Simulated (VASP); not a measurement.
# Ti3C2 (P6_3/mmc) in VASP: single point with PBEsol+U

Aim: the single point of Ti3C2 with PBEsol+U.

All numbers are computed with VASP 6.6.1; they aren't measurements. Logs are shortened: lines on timing, memory, paths and dates and some standing lists are left out, and cuts for length are marked.

**1. The cell of the first run**

Symmetry: P6_3/mmc, No. 194, hexagonal system. Conventional cell: a = 3.067 Å, b = 3.067 Å, c = 15.117 Å, α = 90.00°, β = 90.00°, γ = 120.00°. Ti (site symmetry -3m) has 6 C at 2.20 Å and 12 Ti at 2.95 to 3.07 Å within 3.1 Å. Ti (site symmetry 3m) has 3 C at 2.06 Å within 2.7 Å. Within 2.7 Å of C (site symmetry 3m) lie 6 Ti at 2.06 to 2.20 Å.

**2. Single point, PBEsol+U**

POSCAR reads:

```
Ti3C2
1.0
    3.0666049652      0.0000000000      0.0000000000
   -1.5333024826      2.6557578032      0.0000000000
    0.0000000000      0.0000000000     15.1171500700
Ti C
6 4
Direct
    0.0000000000      0.0000000000      0.5000000000
    0.0000000000      0.0000000000      0.0000000000
    0.3333333333      0.6666666667      0.6561222900
    0.6666666667      0.3333333333      0.1561222900
    0.6666666667      0.3333333333      0.3438777100
    0.3333333333      0.6666666667      0.8438777100
    0.3333333333      0.6666666667      0.0858962400
    0.6666666667      0.3333333333      0.5858962400
    0.3333333333      0.6666666667      0.4141037600
    0.6666666667      0.3333333333      0.9141037600
```

INCAR.step1 reads:

```
PREC = Accurate
ENCUT = 520
EDIFF = 1E-6
ISMEAR = -1
SIGMA = 0.05
LREAL = F
LASPH = T
NELM = 150
ALGO = Normal
ISIF = 2
LWAVE = F
LCHARG = T
LMAXMIX = 4
LDAU = T
LDAUTYPE = 2
LDAUL = 2 -1
LDAUU = 8 0
LDAUJ = 0 0
LDAUPRINT = 1
GGA = PS
NBANDS = 55
```

KPOINTS.step1 reads:

```
regular mesh
0
Gamma
  10 10 2
```

INCAR.step2 reads:

```
PREC = Accurate
ENCUT = 520
EDIFF = 1E-6
ISMEAR = -5
SIGMA = 0.05
LREAL = F
LASPH = T
NELM = 150
ALGO = Normal
ISIF = 2
LWAVE = F
LCHARG = F
LMAXMIX = 4
LDAU = T
LDAUTYPE = 2
LDAUL = 2 -1
LDAUU = 8 0
LDAUJ = 0 0
LDAUPRINT = 1
GGA = PS
LORBIT = 11
NBANDS = 55
NEDOS = 1001
ICHARG = 11
```

KPOINTS.step2 reads:

```
regular mesh
0
Gamma
  15 15 3
```

Potentials or basis: VASP PAW PBE potentials, release 64 (Ti_sv, C).

Started as:

```console
> cat potpaw_PBE.64/Ti_sv/POTCAR potpaw_PBE.64/C/POTCAR > POTCAR
> cp INCAR.step1 INCAR
> cp KPOINTS.step1 KPOINTS
> mpirun -np 1 vasp_std > vasp.out
> cp INCAR.step2 INCAR
> cp KPOINTS.step2 KPOINTS
> mpirun -np 1 vasp_std > vasp.out
```

OUTCAR:

```text
PREC = Accurate
   ENCUT = 520
   EDIFF = 1E-6
   ISMEAR = -5
   LREAL = F
   LASPH = T
   NELM = 150
   ISIF = 2
   GGA = PS
   LORBIT = 11
   ICHARG = 11

 ion  position               nearest neighbor table
   1  0.000  0.000  0.500-   8 2.20   9 2.20   9 2.20   8 2.20   8 2.20   9 2.20
   2  0.000  0.000  0.000-   7 2.20  10 2.20   7 2.20  10 2.20  10 2.20   7 2.20
   3  0.333  0.667  0.656-   8 2.06   8 2.06   8 2.06   6 2.84
   4  0.667  0.333  0.156-   7 2.06   7 2.06   7 2.06   5 2.84
   5  0.667  0.333  0.344-   9 2.06   9 2.06   9 2.06   4 2.84
   6  0.333  0.667  0.844-  10 2.06  10 2.06  10 2.06   3 2.84
   7  0.333  0.667  0.086-   4 2.06   4 2.06   4 2.06   2 2.20   2 2.20   2 2.20
   8  0.667  0.333  0.586-   3 2.06   3 2.06   3 2.06   1 2.20   1 2.20   1 2.20
   9  0.333  0.667  0.414-   5 2.06   5 2.06   5 2.06   1 2.20   1 2.20   1 2.20
  10  0.667  0.333  0.914-   6 2.06   6 2.06   6 2.06   2 2.20   2 2.20   2 2.20

  LATTYP: Found a hexagonal cell.
 ALAT       =     3.0666049652
 C/A-ratio  =     4.9296046415

  Lattice vectors:

 A1 = (   3.0666049652,   0.0000000000,   0.0000000000)
 A2 = (  -1.5333024826,   2.6557578032,   0.0000000000)
 A3 = (   0.0000000000,   0.0000000000,  15.1171500700)

Analysis of symmetry for initial positions (statically):
=====================================================================
 Subroutine PRICEL returns:
 Original cell was already a primitive cell.

 Routine SETGRP: Setting up the symmetry group for a
 hexagonal supercell.

 Subroutine GETGRP returns: Found 24 space group operations
 (whereof 12 operations were pure point group operations)
 out of a pool of 24 trial point group operations.

The static configuration has the point symmetry D_3d.
 The point group associated with its full space group is D_6h.

Analysis of symmetry for dynamics (positions and initial velocities):
=====================================================================
 Subroutine PRICEL returns:
 Original cell was already a primitive cell.

 Routine SETGRP: Setting up the symmetry group for a
 hexagonal supercell.

 Subroutine GETGRP returns: Found 24 space group operations
 (whereof 12 operations were pure point group operations)
 out of a pool of 24 trial point group operations.

[... 354 lines left out ...]
  o =  0.2581  v =  0.0000  0.7022  0.0000 -0.0000 -0.7120  0.0000  0.0000  0.0000  0.0000  0.0000      0.0000  0.0000  0.0000  0.0000  0.0000  0.0000  0.0000  0.0000  0.0000  0.0000
  o =  0.2581  v =  0.0000  0.0000  0.0000  0.0000  0.0000  0.0000  0.7022  0.0000 -0.0000 -0.7120      0.0000  0.0000  0.0000  0.0000  0.0000  0.0000  0.0000  0.0000  0.0000  0.0000
  o =  0.2581  v = -0.7120  0.0000 -0.0000  0.7022 -0.0000  0.0000  0.0000  0.0000  0.0000  0.0000      0.0000  0.0000  0.0000  0.0000  0.0000  0.0000  0.0000  0.0000  0.0000  0.0000
  o =  0.2581  v =  0.0000  0.0000  0.0000  0.0000  0.0000 -0.7120  0.0000 -0.0000  0.7022 -0.0000      0.0000  0.0000  0.0000  0.0000  0.0000  0.0000  0.0000  0.0000  0.0000  0.0000

 number of electron      87.9999998 magnetization

 Free energy of the ion-electron system (eV)
  ---------------------------------------------------
  ext. energy  EPLUGINS =         0.00000000
  ---------------------------------------------------
  free energy    TOTEN  =       -60.56644391 eV

  energy without entropy =      -60.56644391  energy(sigma->0) =      -60.56644391

 E-fermi :   9.7795     XC(G=0): -12.1189

 val. band max:        9.7744579541   @ k =   0.1333   0.0667   0.0000
 cond. band min:       9.7167870230   @ k =   0.2000   0.2000   0.3333
 fundamental gap:     -0.0576709311
 Fermi energy:         9.7794967749

 k-point     1 :       0.0000    0.0000    0.0000
  band No.  band energies     occupation
      1     -49.3407      2.00000
      2     -49.3279      2.00000
      3     -49.3176      2.00000
      4     -49.3014      2.00000
      5     -49.2147      2.00000
      6     -49.2112      2.00000
[... 1381 lines left out ...]
     54      12.8395      0.00000
     55      12.8531      0.00000

 [... further k-points ...]

------------------------ aborting loop because EDIFF is reached ----------------------------------------

  FORCE on cell =-STRESS in cart. coord.  units (eV):
  Direction    XX          YY          ZZ          XY          YZ          ZX
  --------------------------------------------------------------------------------------
  -------------------------------------------------------------------------------------
  Total       11.2218087     11.2218087     13.5869710      0.0000000      0.0000000     -0.0000000
  in kB      146.0350886    146.0350886    176.8141450      0.0000000      0.0000000     -0.0000000
  external PRESSURE =     156.2947740 kB  Pullay stress =       0.0000000 kB

 VOLUME and BASIS-vectors are now :
 -----------------------------------------------------------------------------
  energy-cutoff  :      520.00
  volume of cell :      123.12
      direct lattice vectors                 reciprocal lattice vectors
     3.066604965  0.000000000  0.000000000     0.326093518  0.188270180  0.000000000
    -1.533302483  2.655757803  0.000000000     0.000000000  0.376540360  0.000000000
     0.000000000  0.000000000 15.117150070     0.000000000  0.000000000  0.066150035

 POSITION                                       TOTAL-FORCE (eV/Angst)
 -----------------------------------------------------------------------------------
      0.00000      0.00000      7.55858         0.000000     -0.000000      0.000000
      0.00000      0.00000      0.00000         0.000000     -0.000000      0.000000
     -0.00000      1.77051      9.91870         0.000000     -0.000000      0.946675
      1.53330      0.88525      2.36012        -0.000000     -0.000000      0.946675
      1.53330      0.88525      5.19845        -0.000000     -0.000000     -0.946675
     -0.00000      1.77051     12.75703         0.000000      0.000000     -0.946675
     -0.00000      1.77051      1.29851         0.000000      0.000000     -0.434779
      1.53330      0.88525      8.85708         0.000000     -0.000000     -0.434779
     -0.00000      1.77051      6.26007        -0.000000      0.000000      0.434779
      1.53330      0.88525     13.81864         0.000000     -0.000000      0.434779
 -----------------------------------------------------------------------------------
    total drift:                               -0.000001      0.000000     -0.000000

  FREE ENERGIE OF THE ION-ELECTRON SYSTEM (eV)
  ---------------------------------------------------
  free  energy   TOTEN  =       -60.5664439149 eV

  energy  without entropy=      -60.5664439149  energy(sigma->0) =      -60.56644391

 total charge

# of ion       s       p       d       tot
------------------------------------------
    1        2.221   6.288   1.677  10.186
    2        2.221   6.288   1.677  10.186
    3        2.241   6.237   1.707  10.186
    4        2.241   6.237   1.707  10.186
    5        2.241   6.237   1.707  10.186
    6        2.241   6.237   1.707  10.186
    7        0.882   1.602   0.000   2.484
    8        0.882   1.602   0.000   2.484
    9        0.882   1.602   0.000   2.484
   10        0.882   1.602   0.000   2.484
--------------------------------------------------
tot         16.935  43.933  10.184  71.051
```

OSZICAR.step1:

```text
N       E                     dE             d eps       ncg     rms          rms(c)
DAV:   1     0.130279619170E+04    0.13028E+04   -0.42350E+04  3080   0.196E+03
DAV:   2     0.120908038834E+03   -0.11819E+04   -0.11519E+04  3080   0.617E+02
DAV:   3    -0.763937021129E+02   -0.19730E+03   -0.19354E+03  4583   0.215E+02
DAV:   4    -0.965549262743E+02   -0.20161E+02   -0.20033E+02  4360   0.648E+01
DAV:   5    -0.979854689737E+02   -0.14305E+01   -0.14293E+01  4888   0.152E+01    0.411E+01
DAV:   6    -0.590754381194E+02    0.38910E+02   -0.22170E+02  4321   0.887E+01    0.112E+01
DAV:   7    -0.608854486948E+02   -0.18100E+01   -0.37053E+01  4464   0.301E+01    0.963E+00
DAV:   8    -0.603769500718E+02    0.50850E+00   -0.92829E+00  4110   0.155E+01    0.599E+00
DAV:   9    -0.604890277129E+02   -0.11208E+00   -0.13916E+00  4388   0.615E+00    0.250E+00
DAV:  10    -0.605711148756E+02   -0.82087E-01   -0.66280E-01  4400   0.382E+00    0.127E+00
DAV:  11    -0.605734914711E+02   -0.23766E-02   -0.18395E-01  4225   0.264E+00    0.468E-01
DAV:  12    -0.605834945518E+02   -0.10003E-01   -0.31180E-02  4072   0.111E+00    0.215E-01
DAV:  13    -0.605835831583E+02   -0.88607E-04   -0.52265E-03  4752   0.358E-01    0.918E-02
DAV:  14    -0.605837645692E+02   -0.18141E-03   -0.15785E-03  4176   0.311E-01    0.666E-02
DAV:  15    -0.605837773393E+02   -0.12770E-04   -0.22142E-04  4177   0.106E-01    0.123E-02
DAV:  16    -0.605837842254E+02   -0.68862E-05   -0.27587E-05  4344   0.260E-02    0.819E-03
DAV:  17    -0.605837865606E+02   -0.23351E-05   -0.20329E-05  4376   0.281E-02    0.580E-03
DAV:  18    -0.605837860967E+02    0.46392E-06   -0.54162E-06  3265   0.168E-02
   1 F= -.60583786E+02 E0= -.60572297E+02  d E =-.229781E-01
```

Run time: 10 min. Hardware: 1 thread of AMD EPYC (Zen 3), shared host; peak memory 0.36 GiB.

Results:

```
Valence electrons inside the program's atomic spheres : Ti 10.19; C 2.48
```

Eigenvalues of the final occupation matrices:
```
    site  spin  trace               eigenvalues
site 1 d     1   0.85  0.11 0.15 0.15 0.22 0.22
site 1 d     2   0.85  0.11 0.15 0.15 0.22 0.22
site 2 d     1   0.85  0.11 0.15 0.15 0.22 0.22
site 2 d     2   0.85  0.11 0.15 0.15 0.22 0.22
site 3 d     1   0.86  0.11 0.11 0.13 0.26 0.26
site 3 d     2   0.86  0.11 0.11 0.13 0.26 0.26
site 4 d     1   0.86  0.11 0.11 0.13 0.26 0.26
site 4 d     2   0.86  0.11 0.11 0.13 0.26 0.26
site 5 d     1   0.86  0.11 0.11 0.13 0.26 0.26
site 5 d     2   0.86  0.11 0.11 0.13 0.26 0.26
site 6 d     1   0.86  0.11 0.11 0.13 0.26 0.26
site 6 d     2   0.86  0.11 0.11 0.13 0.26 0.26
```

Caveat: the PAW data sets were made with another functional, which shifts forces and pressure a little; U without spin polarisation on a metal has little footing; the U is typed as a test and isn't derived for this compound.
